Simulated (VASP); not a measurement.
# SiGe5 (R32) in VASP: single point with PBE

Aim: the single point of SiGe5 with PBE.

Program: VASP 6.6.1. These are calculated values, not measurements. Logs are shortened: lines on timing, memory, paths and dates and some standing lists are left out, and cuts for length are marked.

## 1. The cell of the first run

Symmetry: R32, No. 155, trigonal system. The conventional cell has a = 5.201 Å, b = 5.201 Å, c = 14.183 Å, α = 90.00°, β = 90.00°, γ = 120.00°. Si (site symmetry 32) has 12 Ge at 2.92 to 3.00 Å within 3.9 Å. Within 3.9 Å of Ge (site symmetry 3) lie 9 Ge at 2.93 to 3.00 Å and 3 Si at 3.00 Å. Within 3.9 Å of Ge (site symmetry 2) lie 2 Si at 2.92 Å and 10 Ge at 2.93 to 3.05 Å.

The cell was generated, and may not be a known phase.

## 2. Single point, PBE

INCAR

```
ALGO = Normal
EDIFF = 1E-6
ENCUT = 500
GGA = PE
GGA_COMPAT = False
ISIF = 2
ISMEAR = 0
LASPH = True
LCHARG = False
LREAL = False
LWAVE = False
NBANDS = 46
NELM = 120
PREC = Accurate
SIGMA = 0.2
```

KPOINTS

```
k-points
0
Gamma
  4 4 4
```

POSCAR

```
SiGe5
1.0
    2.6007274104      1.5015306688      4.7278015487
   -2.6007274104      1.5015306688      4.7278015487
    0.0000000000     -3.0030613427      4.7278015470
Si Ge
1 5
Direct
    0.0000000000      0.0000000000      0.0000000000
    0.6659365976      0.6659365976      0.6659365976
    0.3340634024      0.3340634024      0.3340634024
    0.5000000000      0.1613513587      0.8386486413
    0.8386486413      0.5000000000      0.1613513587
    0.1613513587      0.8386486413      0.5000000000
```

Potentials or basis: VASP PAW PBE potentials, release 64 (Si, Ge_d).

On the command line:

```bash
$ cat potpaw_PBE.64/Si/POTCAR potpaw_PBE.64/Ge_d/POTCAR > POTCAR
$ mpirun -np 1 vasp_std > vasp.out
```

OUTCAR:

```text
EDIFF = 1E-6
   ENCUT = 500
   GGA = PE
   ISIF = 2
   ISMEAR = 0
   LASPH = True
   LREAL = False
   NELM = 120
   PREC = Accurate

 ion  position               nearest neighbor table
   1  0.000  0.000  0.000-   6 2.92   6 2.92   5 2.92   4 2.92   5 2.92   4 2.92   3 3.00   2 3.00
                             3 3.00   2 3.00   3 3.00   2 3.00
   2  0.666  0.666  0.666-   1 3.00   1 3.00   1 3.00
   3  0.334  0.334  0.334-   1 3.00   1 3.00   1 3.00
   4  0.500  0.161  0.839-   1 2.92   1 2.92
   5  0.839  0.500  0.161-   1 2.92   1 2.92
   6  0.161  0.839  0.500-   1 2.92   1 2.92

  LATTYP: Found a trigonal (rhomboedric) cell.
 ALAT       =     5.6009360732
 COS(alpha) =     0.5687804581

  Lattice vectors:

 A1 = (   2.6007274104,   1.5015306688,   4.7278015487)
 A2 = (  -2.6007274104,   1.5015306688,   4.7278015487)
 A3 = (   0.0000000000,  -3.0030613427,   4.7278015470)

Analysis of symmetry for initial positions (statically):
=====================================================================
 Subroutine PRICEL returns:
 Original cell was already a primitive cell.

 Routine SETGRP: Setting up the symmetry group for a
 trigonal (rhombohedral) supercell.

 Subroutine GETGRP returns: Found  6 space group operations
 (whereof  6 operations were pure point group operations)
 out of a pool of 12 trial point group operations.

The static configuration has the point symmetry D_3 .

Analysis of symmetry for dynamics (positions and initial velocities):
=====================================================================
 Subroutine PRICEL returns:
 Original cell was already a primitive cell.

 Routine SETGRP: Setting up the symmetry group for a
 trigonal (rhombohedral) supercell.

 Subroutine GETGRP returns: Found  6 space group operations
 (whereof  6 operations were pure point group operations)
 out of a pool of 12 trial point group operations.

The dynamic configuration has the point symmetry D_3 .

 Subroutine INISYM returns: Found  6 space group operations
 (whereof  6 operations are pure point group operations),
 and found     1 'primitive' translations

----------------------------------------------------------------------------------------

                                     Primitive cell

  volume of cell :     110.7744

  direct lattice vectors                    reciprocal lattice vectors
     2.600727410  1.501530669  4.727801549     0.192253905  0.110997844  0.070504933
    -2.600727410  1.501530669  4.727801549    -0.192253905  0.110997844  0.070504933
     0.000000000 -3.003061343  4.727801547     0.000000000 -0.221995687  0.070504933

  length of vectors
     5.600936073  5.600936073  5.600936073     0.232922800  0.232922800  0.232922800

  position of ions in fractional coordinates (direct lattice)
     0.000000000  0.000000000  0.000000000
     0.665936598  0.665936598  0.665936598
     0.334063402  0.334063402  0.334063402
     0.500000000  0.161351359  0.838648641
     0.838648641  0.500000000  0.161351359
     0.161351359  0.838648641  0.500000000

  ion indices of the primitive-cell ions
   primitive index   ion index
                 1           1
                 2           2
                 3           3
                 4           4
                 5           5
                 6           6

----------------------------------------------------------------------------------------

 KPOINTS: k-points

Automatic generation of k-mesh.
 Grid dimensions read from file:
 generate k-points for:    4    4    4

 Generating k-lattice:

  Cartesian coordinates                     Fractional coordinates (reciprocal lattice)
     0.048063476  0.027749461  0.017626233     0.250000000  0.000000000  0.000000000
    -0.048063476  0.027749461  0.017626233     0.000000000  0.250000000  0.000000000
     0.000000000 -0.055498922  0.017626233     0.000000000  0.000000000  0.250000000

  Length of vectors
     0.058230700  0.058230700  0.058230700

  Shift w.r.t. Gamma in fractional coordinates (k-lattice)
     0.000000000  0.000000000  0.000000000

 Subroutine IBZKPT returns following result:
 ===========================================

 Found     13 irreducible k-points:

 Following reciprocal coordinates:
            Coordinates               Weight
  0.000000  0.000000  0.000000      1.000000
  0.250000 -0.000000  0.000000      6.000000
  0.500000 -0.000000  0.000000      3.000000
  0.250000  0.250000  0.000000      6.000000
  0.500000  0.250000 -0.000000     12.000000
 -0.250000  0.250000  0.000000      6.000000
  0.500000  0.500000  0.000000      3.000000
  0.250000  0.250000  0.250000      2.000000
  0.500000  0.250000  0.250000      6.000000
 -0.250000  0.250000  0.250000      6.000000
  0.500000  0.500000  0.250000      6.000000
 -0.250000  0.500000  0.250000      6.000000
  0.500000  0.500000  0.500000      1.000000
   k-points           NKPTS =     13   k-points in BZ     NKDIM =     13   number of bands    NBANDS=     46
   number of dos      NEDOS =    301   number of ions     NIONS =      6
   total plane-waves  NPLWV =  74088
   dimension x,y,z NGX =    42 NGY =   42 NGZ =   42
   dimension x,y,z NGXF=    84 NGYF=   84 NGZF=   84
   ions per type =               1   5
   NGX,Y,Z   is equivalent  to a cutoff of  12.47, 12.47, 12.47 a.u.
   NGXF,Y,Z  is equivalent  to a cutoff of  24.93, 24.93, 24.93 a.u.
 SYSTEM =  unknown system
   PREC   = accura    normal or accurate (medium, high low for compatibility)
   ISTART =      0    job   : 0-new  1-cont  2-samecut
   ICHARG =      2    charge: 1-file 2-atom 10-const
   ISPIN  =      1    spin polarized calculation?
   LNONCOLLINEAR =      F non collinear calculations
   LSORBIT =      F    spin-orbit coupling
   LASPH  =      T    aspherical Exc in radial PAW
   ENCUT  =  500.0 eV  36.75 Ry    6.06 a.u.  10.21 10.21 10.21*2*pi/ulx,y,z
   NELM   =    120;   NELMIN=  2; NELMDL= -5     # of ELM steps
   EDIFF  = 0.1E-05   stopping-criterion for ELM
   LREAL  =      F    real-space projection
   EDIFFG = 0.1E-04   stopping-criterion for IOM
   NSW    =      0    number of steps for IOM
   IBRION =     -1    ionic relax: 0-MD 1-quasi-New 2-CG
   NFREE  =      0    steps in history (QN), initial steepest desc. (CG)
   ISIF   =      2    stress and relaxation
   ISYM   =      2    0-nonsym 1-usesym 2-fastsym
   POTIM  = 0.5000    time-step for ionic-motion
   TEBEG  =    0.0;   TEEND  =   0.0 temperature during run
   PSTRESS=    0.0 pullay stress
   NELECT =      74.0000    total number of electrons
   NUPDOWN=      -1.0000    fix difference up-down
   EMIN   =  10.00;   EMAX   =-10.00  energy-range for DOS
   EFERMI =   0.00;   METHOD = LEGACY
   ISMEAR =     0;   SIGMA  =   0.20  broadening in eV -4-tet -1-fermi 0-gaus
   EFERMI_NEDOS =   21; number of points for ismear=-14 and -15
   IALGO  =     38    algorithm
   IMIX   =      4    mixing-type and parameters
     AMIX     =   0.40;   BMIX     =  1.00
     AMIX_MAG =   1.60;   BMIX_MAG =  1.00
  volume/ion in A,a.u.               =      18.46       124.59
  Fermi-wavevector in a.u.,A,eV,Ry     =   1.431107  2.704401 27.865662  2.048068
  Thomas-Fermi vector in A             =   2.550880
   LORBIT       =      0    0 simple, 1 ext, 2 COOP (PROOUT), +10 PAW based schemes
   GGA     = PE    functional components
   LHFCALC =     F    Hartree Fock is set to
   AEXX    =    0.0000 exact exchange contribution
   IVDW    =     0    specifies the selected vdW correction
   LEPSILON=     F    determine dielectric tensor
   LRPA    =     F    only Hartree local field effects (RPA)
 non-spin polarized calculation
 Gauss-broadening in eV      SIGMA  =   0.20
  energy-cutoff  :      500.00
  volume of cell :      110.77
 maximum number of plane-waves:      2837
 NGX is ok and might be reduce to    42

 number of electron      73.9999997 magnetization

 Free energy of the ion-electron system (eV)
  ---------------------------------------------------
  ext. energy  EPLUGINS =         0.00000000
  ---------------------------------------------------
  free energy    TOTEN  =       -25.56445093 eV

  energy without entropy =      -25.49301676  energy(sigma->0) =      -25.52873385

 E-fermi :   7.0173     XC(G=0): -11.2132

 val. band max:        6.9485810941   @ k =   0.2500  -0.0000   0.0000
 cond. band min:       7.0232090185   @ k =  -0.2500   0.2500   0.2500
 fundamental gap:      0.0746279244
 Fermi energy:         7.0172534544

 k-point     1 :       0.0000    0.0000    0.0000
  band No.  band energies     occupation
      1     -17.7019      2.00000
      2     -17.7015      2.00000
      3     -17.7015      2.00000
      4     -17.7011      2.00000
      5     -17.6916      2.00000
      6     -17.6916      2.00000
[... 38 lines left out ...]
     45      13.3971      0.00000
     46      13.3971      0.00000

 k-point     2 :       0.2500   -0.0000    0.0000
  band No.  band energies     occupation
      1     -17.7134      2.00000
      2     -17.7096      2.00000
      3     -17.7048      2.00000
      4     -17.6995      2.00000
      5     -17.6935      2.00000
      6     -17.6924      2.00000
[... 38 lines left out ...]
     45      12.8096      0.00000
     46      13.1830      0.00000

 k-point     3 :       0.5000   -0.0000    0.0000
  band No.  band energies     occupation
      1     -17.7231      2.00000
      2     -17.7135      2.00000
      3     -17.7114      2.00000
      4     -17.7073      2.00000
      5     -17.7006      2.00000
      6     -17.6946      2.00000
[... 479 lines left out ...]
     45      11.5997      0.00000
     46      12.1911      0.00000

 k-point    13 :       0.5000    0.5000    0.5000
  band No.  band energies     occupation
      1     -17.7178      2.00000
      2     -17.7178      2.00000
      3     -17.6997      2.00000
      4     -17.6997      2.00000
      5     -17.6937      2.00000
      6     -17.6893      2.00000
[... 38 lines left out ...]
     45       9.8261      0.00000
     46      13.2875      0.00000

------------------------ aborting loop because EDIFF is reached ----------------------------------------

  FORCE on cell =-STRESS in cart. coord.  units (eV):
  Direction    XX          YY          ZZ          XY          YZ          ZX
  --------------------------------------------------------------------------------------
  -------------------------------------------------------------------------------------
  Total        0.1435150      0.1435150      0.2128217      0.0000000     -0.0000000      0.0000000
  in kB        2.0757173      2.0757173      3.0781304      0.0000000     -0.0000000      0.0000000
  external PRESSURE =       2.4098550 kB  Pullay stress =       0.0000000 kB

 VOLUME and BASIS-vectors are now :
 -----------------------------------------------------------------------------
  energy-cutoff  :      500.00
  volume of cell :      110.77
      direct lattice vectors                 reciprocal lattice vectors
     2.600727410  1.501530669  4.727801549     0.192253905  0.110997844  0.070504933
    -2.600727410  1.501530669  4.727801549    -0.192253905  0.110997844  0.070504933
     0.000000000 -3.003061343  4.727801547     0.000000000 -0.221995687  0.070504933

 POSITION                                       TOTAL-FORCE (eV/Angst)
 -----------------------------------------------------------------------------------
      0.00000      0.00000      0.00000         0.000000     -0.000000      0.000000
      0.00000     -0.00000      9.44525         0.000000      0.000000     -0.030844
      0.00000     -0.00000      4.73816         0.000000     -0.000000      0.030844
      0.88073     -1.52547      7.09170         0.019116     -0.033110     -0.000000
      0.88073      1.52547      7.09170         0.019116      0.033110      0.000000
     -1.76147     -0.00000      7.09170        -0.038232     -0.000000     -0.000000
 -----------------------------------------------------------------------------------
    total drift:                               -0.000000     -0.000000      0.000000

  FREE ENERGIE OF THE ION-ELECTRON SYSTEM (eV)
  ---------------------------------------------------
  free  energy   TOTEN  =       -25.5644509338 eV

  energy  without entropy=      -25.4930167605  energy(sigma->0) =      -25.52873385
```

Run time: 2 min. Hardware: 1 thread of Intel Xeon 8481C, shared host; peak memory 0.26 GiB.

What came out:

```yaml
Free_energy: -25.5645 eV
Pressure: 0.2 GPa
Largest_force: 0.038 eV/Å
Band_gap_on_the_k_mesh: zero (bands 37 and 38 overlap by 3.79 eV)
```

Forces on the atoms (eV/Å):
```
Si   0.000  0.000  0.000
Ge   0.000  0.000 -0.031
Ge   0.000  0.000  0.031
Ge   0.019 -0.033  0.000
Ge   0.019  0.033  0.000
Ge  -0.038  0.000  0.000
```

Caveat: the k points lie up to 0.37 Å⁻¹ apart, too coarse for converged energies and pressures of a metal.

The gap in the log of VASP goes by the Fermi energy; the results here count the filled bands.